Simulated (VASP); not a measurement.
# TiAl (Pm) in VASP: single point with r2SCAN

Aim: the single point of TiAl with r2SCAN.

Everything below comes from runs of VASP 6.6.1. Logs are shortened: lines on timing, memory, paths and dates and some standing lists are left out, and cuts for length are marked.

## 1. The cell of the first run

The structure is monoclinic, space group Pm (No. 6). Conventional cell: a = 2.867 Å, b = 4.678 Å, c = 2.867 Å, α = 90.00°, β = 120.00°, γ = 90.00°. Ti (site symmetry m) has 6 Al at 2.82 to 2.92 Å and 6 Ti at 2.87 Å within 3.7 Å. Within 3.7 Å of Al (site symmetry m) lie 6 Ti at 2.82 to 2.92 Å and 6 Al at 2.87 Å.

## 2. Single point, r2SCAN (atom 1 (Ti) moved by (-0.100, +0.000) A along x and y)

The input, POSCAR:

```
TiAl
1.0
    2.8672622327      0.0000000000      0.0000000000
   -1.4336311163      2.4831219328      0.0000000000
    0.0000000000      0.0000000000      4.6780830000
Ti Al
1 1
Direct
   -0.0348764751      0.0000000000      0.0000000000
    0.3333333333      0.6666666667      0.5000000000
```

The input, INCAR.step1:

```
SYSTEM = TiAl
  PREC = Accurate
  ENCUT = 520
  ISMEAR = 0
  SIGMA = 0.15
  LREAL = .FALSE.
  LASPH = .TRUE.
  NELM = 100
  NBANDS = 14
  GGA = PE
  ALGO = Normal
  EDIFF = 1E-4
  LWAVE = .TRUE.
  LCHARG = .FALSE.
```

The input, INCAR.step2:

```
SYSTEM = TiAl
  PREC = Accurate
  ENCUT = 520
  EDIFF = 1E-6
  ISMEAR = 0
  SIGMA = 0.15
  LREAL = .FALSE.
  LASPH = .TRUE.
  NELM = 100
  ALGO = Normal
  ISIF = 2
  LWAVE = .FALSE.
  LCHARG = .TRUE.
  METAGGA = R2SCAN
  LMIXTAU = .TRUE.
  LELF = .TRUE.
  LVHAR = .TRUE.
  NBANDS = 14
  ISTART = 1
```

The input, KPOINTS:

```
Automatic mesh
0
G
  18 18 10
  0 0 0
```

Potentials or basis: VASP PAW PBE potentials, release 64 (Ti_sv, Al).

Started as:

```
> cat potpaw_PBE.64/Ti_sv/POTCAR potpaw_PBE.64/Al/POTCAR > POTCAR
> cp INCAR.step1 INCAR
> mpirun -np 1 vasp_std > vasp.out
> cp INCAR.step2 INCAR
> mpirun -np 1 vasp_std > vasp.out
```

OUTCAR:

```text
SYSTEM = TiAl
   PREC = Accurate
   ENCUT = 520
   EDIFF = 1E-6
   ISMEAR = 0
   LREAL = .FALSE.
   LASPH = .TRUE.
   NELM = 100
   ISIF = 2
   METAGGA = R2SCAN
   ISTART = 1

 ion  position               nearest neighbor table
   1  0.965  0.000  0.000-   2 2.82   2 2.82   2 2.87   2 2.87   2 2.92   2 2.92
   2  0.333  0.667  0.500-   1 2.82   1 2.82   1 2.87   1 2.87   1 2.92   1 2.92

  LATTYP: Found a hexagonal cell.
 ALAT       =     2.8672622327
 C/A-ratio  =     1.6315504549

  Lattice vectors:

 A1 = (   2.8672622327,   0.0000000000,   0.0000000000)
 A2 = (  -1.4336311163,   2.4831219328,   0.0000000000)
 A3 = (   0.0000000000,   0.0000000000,   4.6780830000)

Analysis of symmetry for initial positions (statically):
=====================================================================
 Subroutine PRICEL returns:
 Original cell was already a primitive cell.

 Routine SETGRP: Setting up the symmetry group for a
 hexagonal supercell.

 Subroutine GETGRP returns: Found  2 space group operations
 (whereof  2 operations were pure point group operations)
 out of a pool of 24 trial point group operations.

The static configuration has the point symmetry C_1h.

Analysis of symmetry for dynamics (positions and initial velocities):
=====================================================================
 Subroutine PRICEL returns:
 Original cell was already a primitive cell.

 Routine SETGRP: Setting up the symmetry group for a
 hexagonal supercell.

 Subroutine GETGRP returns: Found  2 space group operations
 (whereof  2 operations were pure point group operations)
 out of a pool of 24 trial point group operations.

The dynamic configuration has the point symmetry C_1h.

 Subroutine INISYM returns: Found  2 space group operations
 (whereof  2 operations are pure point group operations),
 and found     1 'primitive' translations

----------------------------------------------------------------------------------------

                                     Primitive cell

  volume of cell :      33.3068

  direct lattice vectors                    reciprocal lattice vectors
     2.867262233  0.000000000  0.000000000     0.348764751  0.201359423  0.000000000
    -1.433631116  2.483121933  0.000000000     0.000000000  0.402718846  0.000000000
     0.000000000  0.000000000  4.678083000     0.000000000  0.000000000  0.213762774

  length of vectors
     2.867262233  2.867262233  4.678083000     0.402718846  0.402718846  0.213762774

  position of ions in fractional coordinates (direct lattice)
     0.965123525  0.000000000  0.000000000
     0.333333333  0.666666667  0.500000000

  ion indices of the primitive-cell ions
   primitive index   ion index
                 1           1
                 2           2

----------------------------------------------------------------------------------------

 KPOINTS: Automatic mesh

Automatic generation of k-mesh.
 Grid dimensions read from file:
 generate k-points for:   18   18   10

 Generating k-lattice:

  Cartesian coordinates                     Fractional coordinates (reciprocal lattice)
     0.019375820  0.011186635  0.000000000     0.055555556  0.000000000  0.000000000
     0.000000000  0.022373269  0.000000000     0.000000000  0.055555556  0.000000000
     0.000000000  0.000000000  0.021376277     0.000000000  0.000000000  0.100000000

  Length of vectors
     0.022373269  0.022373269  0.021376277

  Shift w.r.t. Gamma in fractional coordinates (k-lattice)
     0.000000000  0.000000000  0.000000000

 Subroutine IBZKPT returns following result:
 ===========================================

 Found    984 irreducible k-points:

 Following reciprocal coordinates:
            Coordinates               Weight
  0.000000  0.000000  0.000000      1.000000
  0.055556 -0.000000  0.000000      2.000000
  0.000000  0.055556  0.000000      2.000000
 -0.055556  0.055556  0.000000      2.000000
  0.111111 -0.000000  0.000000      2.000000
  0.000000  0.111111  0.000000      2.000000
[... 16 lines left out ...]
  0.444444 -0.000000  0.000000      2.000000
  0.000000  0.444444  0.000000      2.000000
 [... further k-points ...]
   k-points           NKPTS =    984   k-points in BZ     NKDIM =    984   number of bands    NBANDS=     14
   number of dos      NEDOS =    301   number of ions     NIONS =      2
   total plane-waves  NPLWV =  20736
   dimension x,y,z NGX =    24 NGY =   24 NGZ =   36
   dimension x,y,z NGXF=    48 NGYF=   48 NGZF=   72
   ions per type =               1   1
   NGX,Y,Z   is equivalent  to a cutoff of  13.92, 13.92, 12.79 a.u.
   NGXF,Y,Z  is equivalent  to a cutoff of  27.83, 27.83, 25.59 a.u.
 SYSTEM =  TiAl
   PREC   = accura    normal or accurate (medium, high low for compatibility)
   ISTART =      1    job   : 0-new  1-cont  2-samecut
   ICHARG =      0    charge: 1-file 2-atom 10-const
   ISPIN  =      1    spin polarized calculation?
   LNONCOLLINEAR =      F non collinear calculations
   LSORBIT =      F    spin-orbit coupling
   LASPH  =      T    aspherical Exc in radial PAW
   ENCUT  =  520.0 eV  38.22 Ry    6.18 a.u.   5.33  5.33  8.70*2*pi/ulx,y,z
   NELM   =    100;   NELMIN=  2; NELMDL=  0     # of ELM steps
   EDIFF  = 0.1E-05   stopping-criterion for ELM
   LREAL  =      F    real-space projection
   EDIFFG = 0.1E-04   stopping-criterion for IOM
   NSW    =      0    number of steps for IOM
   IBRION =     -1    ionic relax: 0-MD 1-quasi-New 2-CG
   NFREE  =      0    steps in history (QN), initial steepest desc. (CG)
   ISIF   =      2    stress and relaxation
   ISYM   =      2    0-nonsym 1-usesym 2-fastsym
   POTIM  = 0.5000    time-step for ionic-motion
   TEBEG  =    0.0;   TEEND  =   0.0 temperature during run
   PSTRESS=    0.0 pullay stress
   NELECT =      15.0000    total number of electrons
   NUPDOWN=      -1.0000    fix difference up-down
   EMIN   =  10.00;   EMAX   =-10.00  energy-range for DOS
   EFERMI =   0.00;   METHOD = LEGACY
   ISMEAR =     0;   SIGMA  =   0.15  broadening in eV -4-tet -1-fermi 0-gaus
   EFERMI_NEDOS =   21; number of points for ismear=-14 and -15
   IALGO  =     38    algorithm
   IMIX   =      4    mixing-type and parameters
     AMIX     =   0.40;   BMIX     =  1.00
     AMIX_MAG =   1.60;   BMIX_MAG =  1.00
  volume/ion in A,a.u.               =      16.65       112.38
  Fermi-wavevector in a.u.,A,eV,Ry     =   1.254857  2.371335 21.424622  1.574665
  Thomas-Fermi vector in A             =   2.388641
   LORBIT       =      0    0 simple, 1 ext, 2 COOP (PROOUT), +10 PAW based schemes
   METAGGA = R2SCAN    functional components
   LHFCALC =     F    Hartree Fock is set to
   AEXX    =    0.0000 exact exchange contribution
   IVDW    =     0    specifies the selected vdW correction
   LEPSILON=     F    determine dielectric tensor
   LRPA    =     F    only Hartree local field effects (RPA)
 non-spin polarized calculation
 Gauss-broadening in eV      SIGMA  =   0.15
  energy-cutoff  :      520.00
  volume of cell :       33.31
 maximum number of plane-waves:       917
 NGX is ok and might be reduce to    24

 number of electron      15.0000000 magnetization

 Free energy of the ion-electron system (eV)
  ---------------------------------------------------
  ext. energy  EPLUGINS =         0.00000000
  ---------------------------------------------------
  free energy    TOTEN  =       -20.23654043 eV

  energy without entropy =      -20.21120434  energy(sigma->0) =      -20.22387239

 E-fermi :   7.8382     XC(G=0): -11.7470

 val. band max:        7.8381112214   @ k =   0.3333   0.3333   0.3000
 cond. band min:       7.8386444402   @ k =  -0.3333   0.1667   0.3000
 fundamental gap:      0.0005332188
 Fermi energy:         7.8381567440

 k-point     1 :       0.0000    0.0000    0.0000
  band No.  band energies     occupation
      1     -51.0193      2.00000
      2     -26.2953      2.00000
      3     -25.8668      2.00000
      4     -25.8607      2.00000
      5      -1.6151      2.00000
      6       5.4076      2.00000
      7       5.7485      2.00000
      8       9.2674      0.00000
      9       9.2794      0.00000
     10      10.8758      0.00000
     11      10.9346      0.00000
     12      12.0452      0.00000
     13      21.5055      0.00000
     14      21.5273      0.00000

 k-point     2 :       0.0556   -0.0000    0.0000
  band No.  band energies     occupation
      1     -51.0163      2.00000
      2     -26.2924      2.00000
      3     -25.8801      2.00000
      4     -25.8704      2.00000
      5      -1.5337      2.00000
      6       5.4946      2.00000
      7       5.7632      2.00000
      8       9.1971      0.00000
      9       9.3336      0.00000
     10      10.8841      0.00000
     11      10.9183      0.00000
     12      12.0655      0.00000
     13      20.1430      0.00000
     14      20.7617      0.00000

 k-point     3 :       0.0000    0.0556    0.0000
  band No.  band energies     occupation
      1     -51.0163      2.00000
      2     -26.2924      2.00000
      3     -25.8832      2.00000
      4     -25.8673      2.00000
      5      -1.5338      2.00000
      6       5.4947      2.00000
      7       5.7645      2.00000
      8       9.1925      0.00000
      9       9.3381      0.00000
     10      10.8657      0.00000
     11      10.9349      0.00000
     12      12.0641      0.00000
     13      20.1543      0.00000
     14      20.7573      0.00000
[... 324 lines left out ...]
 k-point    23 :       0.4444   -0.0000    0.0000
  band No.  band energies     occupation
      1     -50.9219      2.00000
      2     -26.4472      2.00000
      3     -26.1992      2.00000
      4     -25.9998      2.00000
      5       3.1573      2.00000
      6       5.6321      2.00000
      7       6.2239      2.00000
      8       6.8977      2.00000
      9      10.2483      0.00000
     10      11.9204      0.00000
     11      11.9894      0.00000
     12      12.1398      0.00000
     13      13.3201      0.00000
     14      16.3149      0.00000

 k-point    24 :       0.0000    0.4444    0.0000
  band No.  band energies     occupation
      1     -50.9219      2.00000
      2     -26.4491      2.00000
      3     -26.1996      2.00000
      4     -25.9970      2.00000
      5       3.1556      2.00000
      6       5.6079      2.00000
      7       6.2799      2.00000
      8       6.9138      2.00000
      9      10.2295      0.00000
     10      11.9199      0.00000
     11      12.0029      0.00000
     12      12.0383      0.00000
     13      13.3150      0.00000
     14      16.3312      0.00000

 [... further k-points ...]
[... 5 lines left out ...]
  --------------------------------------------------------------------------------------
  -------------------------------------------------------------------------------------
  Total       -0.0930727     -0.0738527     -0.3988797      0.3409717      0.0000000      0.0000000
  in kB       -4.4771302     -3.5525793    -19.1875309     16.4019542      0.0000000      0.0000000
  external PRESSURE =      -9.0724135 kB  Pullay stress =       0.0000000 kB

 VOLUME and BASIS-vectors are now :
 -----------------------------------------------------------------------------
  energy-cutoff  :      520.00
  volume of cell :       33.31
      direct lattice vectors                 reciprocal lattice vectors
     2.867262233  0.000000000  0.000000000     0.348764751  0.201359423  0.000000000
    -1.433631116  2.483121933  0.000000000     0.000000000  0.402718846  0.000000000
     0.000000000  0.000000000  4.678083000     0.000000000  0.000000000  0.213762774

 POSITION                                       TOTAL-FORCE (eV/Angst)
 -----------------------------------------------------------------------------------
      2.76726      0.00000      0.00000         0.210330      0.026606      0.000000
     -0.00000      1.65541      2.33904        -0.210330     -0.026606      0.000000
 -----------------------------------------------------------------------------------
    total drift:                                0.000216      0.000046     -0.000000

  FREE ENERGIE OF THE ION-ELECTRON SYSTEM (eV)
  ---------------------------------------------------
  free  energy   TOTEN  =       -20.2365404319 eV

  energy  without entropy=      -20.2112043382  energy(sigma->0) =      -20.22387239
```

Wall time 8.7 min (1 thread of Intel Xeon 6975P-C (Granite Rapids), shared host); peak memory 0.56 GiB.

Results:

```
Free energy            : -20.2365 eV
Pressure               : -0.9 GPa
Largest force          : 0.212 eV/Å
Band gap on the k mesh : zero (an odd number of electrons rules out a gap without spin polarisation)
```

Forces in eV/Å, atoms in the order of the input:
```
Ti   0.210  0.027  0.000
Al  -0.210 -0.027  0.000
```

Levels at points of the mesh, in eV from the Fermi level:
```tsv
k point	band 5	band 6	band 7	band 8	band 9	band 10	band 11	band 12
(0.00, 0.00, 0.00)	-9.45	-2.43	-2.09	1.43	1.44	3.04	3.10	4.21
(0.50, 0.00, 0.00)	-3.92	-2.96	-1.60	-1.02	2.39	4.20	4.24	4.40
(0.00, 0.50, 0.00)	-3.92	-2.99	-1.54	-1.00	2.37	4.20	4.27	4.29
(0.50, 0.50, 0.00)	-3.91	-3.02	-1.47	-0.99	2.35	4.16	4.20	4.31
(0.00, 0.00, 0.50)	-8.52	-5.63	-0.44	1.44	1.46	2.96	3.02	7.10
(0.50, 0.00, 0.50)	-3.80	-2.62	-1.85	0.34	1.05	2.18	3.30	4.20
(0.00, 0.50, 0.50)	-3.81	-2.57	-1.90	0.40	1.05	2.16	3.25	4.20
(0.50, 0.50, 0.50)	-3.81	-2.50	-1.95	0.47	1.06	2.14	3.20	4.20
```

Caveat: the cell differs from its parent crystal (atom 1 (Ti) moved by (-0.100, +0.000) A along x and y); the PAW data sets were made with another functional, which shifts forces and pressure a little.
